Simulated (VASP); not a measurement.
# Fe2O3 (R-3c) in VASP: single point with PBE+U

Aim: the single point of Fe2O3 with PBE+U.

Everything below comes from runs of VASP 6.6.1. Logs are shortened: lines on timing, memory, paths and dates and some standing lists are left out, and cuts for length are marked.

## Step 1: The cell of the first run

Symmetry: R-3c, No. 167, trigonal system. The conventional cell has a = 5.038 Å, b = 5.038 Å, c = 13.772 Å, α = 90.00°, β = 90.00°, γ = 120.00°. Fe (site symmetry 3) has 6 O at 1.95 to 2.12 Å within 2.6 Å. Within 2.9 Å of O (site symmetry 2) lie 4 Fe at 1.95 to 2.12 Å and 8 O at 2.67 to 2.89 Å.

## Step 2: Single point, PBE+U, collinear spin, antiferromagnetic start

INCAR

```
SYSTEM = Fe2O3
PREC = Accurate
ENCUT = 700
EDIFF = 1E-6
ISMEAR = -1
SIGMA = 0.05
LREAL = .FALSE.
LASPH = .TRUE.
NELM = 200
ALGO = Normal
ISIF = 2
LWAVE = .FALSE.
LCHARG = .FALSE.
ISPIN = 2
MAGMOM = 4 4 -4 -4 0 0 0 0 0 0
LORBIT = 11
LMAXMIX = 4
LDAU = .TRUE.
LDAUTYPE = 2
LDAUL = 2 -1
LDAUU = 4 0
LDAUJ = 0 0
LDAUPRINT = 1
GGA = PE
NBANDS = 65
GGA_COMPAT = .FALSE.
```

KPOINTS

```
regular mesh
0
G
  5 5 5
  0 0 0
```

POSCAR

```
Fe2O3
1.0
    2.5190000000      1.4543453300      4.5906666700
   -2.5190000000      1.4543453300      4.5906666700
    0.0000000000     -2.9086906600      4.5906666700
Fe O
4 6
Direct
    0.3553000000      0.3553000000      0.3553000000
    0.1447000000      0.1447000000      0.1447000000
    0.6447000000      0.6447000000      0.6447000000
    0.8553000000      0.8553000000      0.8553000000
    0.5559000000      0.9441000000      0.2500000000
    0.2500000000      0.5559000000      0.9441000000
    0.9441000000      0.2500000000      0.5559000000
    0.4441000000      0.0559000000      0.7500000000
    0.7500000000      0.4441000000      0.0559000000
    0.0559000000      0.7500000000      0.4441000000
```

Potentials or basis: VASP PAW PBE potentials, release 64 (Fe_sv, O).

Command:

```bash
$ cat potpaw_PBE.64/Fe_sv/POTCAR potpaw_PBE.64/O/POTCAR > POTCAR
$ mpirun -np 1 vasp_std > vasp.out
```

OUTCAR:

```text
SYSTEM = Fe2O3
   PREC = Accurate
   ENCUT = 700
   EDIFF = 1E-6
   ISMEAR = -1
   LREAL = .FALSE.
   LASPH = .TRUE.
   NELM = 200
   ISIF = 2
   ISPIN = 2
   LORBIT = 11
   GGA = PE

 ion  position               nearest neighbor table
   1  0.355  0.355  0.355-  10 1.95   8 1.95   9 1.95   5 2.12   6 2.12   7 2.12
   2  0.145  0.145  0.145-   9 1.95   8 1.95  10 1.95   5 2.12   7 2.12   6 2.12
   3  0.645  0.645  0.645-   7 1.95   5 1.95   6 1.95   8 2.12   9 2.12  10 2.12
   4  0.855  0.855  0.855-   6 1.95   5 1.95   7 1.95   8 2.12  10 2.12   9 2.12
   5  0.556  0.944  0.250-   3 1.95   4 1.95   1 2.12   2 2.12
   6  0.250  0.556  0.944-   4 1.95   3 1.95   1 2.12   2 2.12
   7  0.944  0.250  0.556-   3 1.95   4 1.95   2 2.12   1 2.12
   8  0.444  0.056  0.750-   1 1.95   2 1.95   3 2.12   4 2.12
   9  0.750  0.444  0.056-   2 1.95   1 1.95   3 2.12   4 2.12
  10  0.056  0.750  0.444-   1 1.95   2 1.95   4 2.12   3 2.12

  LATTYP: Found a trigonal (rhomboedric) cell.
 ALAT       =     5.4345838676
 COS(alpha) =     0.5703114898

  Lattice vectors:

 A1 = (   2.5190000000,   1.4543453300,   4.5906666700)
 A2 = (  -2.5190000000,   1.4543453300,   4.5906666700)
 A3 = (   0.0000000000,  -2.9086906600,   4.5906666700)

Analysis of symmetry for initial positions (statically):
=====================================================================
 Subroutine PRICEL returns:
 Original cell was already a primitive cell.

 Routine SETGRP: Setting up the symmetry group for a
 trigonal (rhombohedral) supercell.

 Subroutine GETGRP returns: Found 12 space group operations
 (whereof  6 operations were pure point group operations)
 out of a pool of 12 trial point group operations.

The static configuration has the point symmetry S_6 .
 The point group associated with its full space group is D_3d.

Analysis of symmetry for dynamics (positions and initial velocities):
=====================================================================
 Subroutine PRICEL returns:
 Original cell was already a primitive cell.

 Routine SETGRP: Setting up the symmetry group for a
 trigonal (rhombohedral) supercell.

 Subroutine GETGRP returns: Found 12 space group operations
 (whereof  6 operations were pure point group operations)
 out of a pool of 12 trial point group operations.

The dynamic configuration has the point symmetry S_6 .
 The point group associated with its full space group is D_3d.

Analysis of structural, dynamic, and magnetic symmetry:
=====================================================================
 Subroutine PRICEL returns:
 Original cell was already a primitive cell.

 Routine SETGRP: Setting up the symmetry group for a
 trigonal (rhombohedral) supercell.
[... 306 lines left out ...]
 Fermi energy:         7.5587719295

 spin component 1

 k-point     1 :       0.0000    0.0000    0.0000
  band No.  band energies     occupation
      1     -84.3420      1.00000
      2     -84.3398      1.00000
      3     -79.3523      1.00000
      4     -79.3495      1.00000
      5     -50.3224      1.00000
      6     -50.3059      1.00000
[... 1224 lines left out ...]
     61      14.3018      0.00000
     62      14.8113      0.00000
 Fermi energy:         7.5587719295

 spin component 2

 k-point     1 :       0.0000    0.0000    0.0000
  band No.  band energies     occupation
      1     -84.3420      1.00000
      2     -84.3398      1.00000
      3     -79.3523      1.00000
      4     -79.3495      1.00000
      5     -50.3224      1.00000
      6     -50.3059      1.00000
[... 1224 lines left out ...]
     61      14.3018      0.00000
     62      14.8113      0.00000
 [bands above 62 left out]

------------------------ aborting loop because EDIFF is reached ----------------------------------------

  FORCE on cell =-STRESS in cart. coord.  units (eV):
  Direction    XX          YY          ZZ          XY          YZ          ZX
  --------------------------------------------------------------------------------------
  -------------------------------------------------------------------------------------
  Total        5.9204695      5.9204695      2.6951134      0.0000000     -0.0000000     -0.0000000
  in kB       94.0034971     94.0034973     42.7922284      0.0000000     -0.0000000     -0.0000000
  external PRESSURE =      76.9330743 kB  Pullay stress =       0.0000000 kB

 VOLUME and BASIS-vectors are now :
 -----------------------------------------------------------------------------
  energy-cutoff  :      700.00
  volume of cell :      100.91
      direct lattice vectors                 reciprocal lattice vectors
     2.519000000  1.454345330  4.590666670     0.198491465  0.114599101  0.072611095
    -2.519000000  1.454345330  4.590666670    -0.198491465  0.114599101  0.072611095
     0.000000000 -2.908690660  4.590666670     0.000000000 -0.229198201  0.072611095

 POSITION                                       TOTAL-FORCE (eV/Angst)
 -----------------------------------------------------------------------------------
      0.00000      0.00000      4.89319         0.000000      0.000000     -0.413543
      0.00000      0.00000      1.99281         0.000000      0.000000      0.413543
      0.00000      0.00000      8.87881         0.000000      0.000000      0.413543
      0.00000      0.00000     11.77919         0.000000      0.000000     -0.413543
     -0.97788      1.45435      8.03367        -0.272617      0.000000     -0.000000
     -0.77056     -1.57404      8.03367         0.136309     -0.236094     -0.000000
      1.74844      0.11969      8.03367         0.136309      0.236094     -0.000000
      0.97788     -1.45435      5.73833         0.272617      0.000000     -0.000000
      0.77056      1.57404      5.73833        -0.136309      0.236094     -0.000000
     -1.74844     -0.11969      5.73833        -0.136309     -0.236094     -0.000000
 -----------------------------------------------------------------------------------
    total drift:                               -0.000000      0.000000      0.000000

  FREE ENERGIE OF THE ION-ELECTRON SYSTEM (eV)
  ---------------------------------------------------
  free  energy   TOTEN  =       -67.5616216526 eV

  energy  without entropy=      -67.5616216373  energy(sigma->0) =      -67.56162164

 total charge

# of ion       s       p       d       tot
------------------------------------------
    1        2.144   6.042   5.226  13.412
    2        2.144   6.042   5.226  13.412
    3        2.144   6.042   5.226  13.412
    4        2.144   6.042   5.226  13.412
    5        1.560   3.494   0.000   5.054
    6        1.560   3.494   0.000   5.054
    7        1.560   3.494   0.000   5.054
    8        1.560   3.494   0.000   5.054
    9        1.560   3.494   0.000   5.054
   10        1.560   3.494   0.000   5.054
--------------------------------------------------
tot         17.934  45.134  20.904  83.971

 magnetization (x)

# of ion       s       p       d       tot
------------------------------------------
    1        0.012   0.014   4.042   4.068
    2        0.012   0.014   4.042   4.068
    3       -0.012  -0.014  -4.042  -4.068
    4       -0.012  -0.014  -4.042  -4.068
    5       -0.002  -0.072   0.000  -0.074
    6       -0.002  -0.072   0.000  -0.074
    7       -0.002  -0.072   0.000  -0.074
    8        0.002   0.072   0.000   0.074
    9        0.002   0.072   0.000   0.074
   10        0.002   0.072   0.000   0.074
--------------------------------------------------
tot          0.000   0.000   0.000   0.000
```

stdout:

```text
POSCAR found type information on POSCAR FeO
 POSCAR found :  2 types and      10 ions
 scaLAPACK will be used
 LDA part: xc-table for (Slater+PW92), standard interpolation
 POSCAR, INCAR and KPOINTS ok, starting setup
 FFT: planning ... GRIDC
 FFT: planning ... GRID_SOFT
 FFT: planning ... GRID
 WAVECAR not read
 entering main loop
```

It took 6.3 min on 1 thread of Intel Xeon 6975P-C (Granite Rapids), shared host; peak memory 0.56 GiB.

What came out:

* Free energy: -67.5616 eV
* Pressure: 7.7 GPa
* Largest force: 0.414 eV/Å
* Band gap on the k mesh: 1.68 eV (least direct gap 1.77 eV)
* Net moment: 0.00 μB per cell
* Site moments: Fe +4.07, -4.07 (each value once); O -0.07, +0.07 (each value once) μB
* Valence electrons inside the program's atomic spheres: Fe 13.41; O 5.05

Forces in eV/Å, atoms in the order of the input:
```
Fe   0.000  0.000 -0.414
Fe   0.000  0.000  0.414
Fe   0.000  0.000  0.414
Fe   0.000  0.000 -0.414
O   -0.273  0.000  0.000
O    0.136 -0.236  0.000
O    0.136  0.236  0.000
O    0.273  0.000  0.000
O   -0.136  0.236  0.000
O   -0.136 -0.236  0.000
```

Stress tensor (GPa, compression positive):
```
9.40 0.00 0.00
0.00 9.40 0.00
0.00 0.00 4.28
```

Levels at points of the mesh, in eV from the valence-band top:
Spin up:
```
           k point  band 47  band 48  band 49  band 50  band 51  band 52  band 53  band 54
(0.00, 0.00, 0.00)    -0.73    -0.73    -0.44    -0.44     1.68     2.11     2.11     2.39
```
Spin down:
```tsv
k point	band 46	band 47	band 48	band 49	band 50	band 51	band 52	band 53	band 54	band 55
(0.00, 0.00, 0.00)	-1.08	-0.73	-0.73	-0.44	-0.44	1.68	2.11	2.11	2.39	2.39
```

Eigenvalues of the final occupation matrices:
```csv
site,spin,trace,eigenvalues
site 1 d,1,4.65,0.92 0.92 0.92 0.94 0.94
site 1 d,2,0.60,0.06 0.06 0.08 0.20 0.20
site 2 d,1,4.65,0.92 0.92 0.92 0.94 0.94
site 2 d,2,0.60,0.06 0.06 0.08 0.20 0.20
site 3 d,1,0.60,0.06 0.06 0.08 0.20 0.20
site 3 d,2,4.65,0.92 0.92 0.92 0.94 0.94
site 4 d,1,0.60,0.06 0.06 0.08 0.20 0.20
site 4 d,2,4.65,0.92 0.92 0.92 0.94 0.94
```

Caveat: the stress differs along the axes, from 4 to 9 GPa.
